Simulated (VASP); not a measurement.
## LiB3Pt: single point with PBE

LiB3Pt:

```
Li B Pt
1.0
     3.68936    0.00000    0.00000
    -1.84468    3.19508    0.00000
     0.00000    0.00000    4.23994
Li B Pt
1 3 1
Direct
  0.00000 0.00000 0.50000
  0.50000 0.00000 0.50000
  0.00000 0.50000 0.50000
  0.50000 0.50000 0.50000
  0.00000 0.00000 0.00000
```

The cell was generated, and may not be a known phase.

```
Program                : VASP 6.6.1
Task                   : single point
Functional             : PBE
Potentials or basis    : VASP PAW PBE potentials, release 64 (Li_sv, B, Pt)
Cutoff                 : 520 eV
k mesh                 : 6 × 6 × 4
Occupations            : gaussian, width 0.1 eV
Spin                   : no spin polarisation
Dipole correction      : no
Further INCAR settings : ALGO = Normal; EDIFF = 1e-07; NBANDS = 19
```

```json
{"Band gap on the k mesh": "zero (bands 11 and 12 overlap by 0.45 eV)"}
```

Levels at points of the mesh, in eV from the Fermi level:
```
           k point  band 8  band 9  band 10  band 11  band 12  band 13  band 14  band 15
(0.00, 0.00, 0.00)   -2.44   -2.44    -2.13    -2.13    -0.38     2.30     2.30     5.53
(0.50, 0.00, 0.00)   -2.18   -1.17    -1.13    -0.60     1.96     3.28     3.35     4.78
(0.00, 0.00, 0.50)   -2.18   -2.18    -0.03    -0.03     1.36     1.36     4.84     6.34
(0.50, 0.00, 0.50)   -2.94   -1.59    -1.07    -0.32    -0.06     3.19     4.50     5.36
```

It took 14 s on 1 thread of Intel Xeon 8481C, on a shared host, peak memory 0.18 GiB.

Caveat: the k points lie up to 0.37 Å⁻¹ apart; spin-orbit coupling is left out, which moves the levels of the heavy elements.
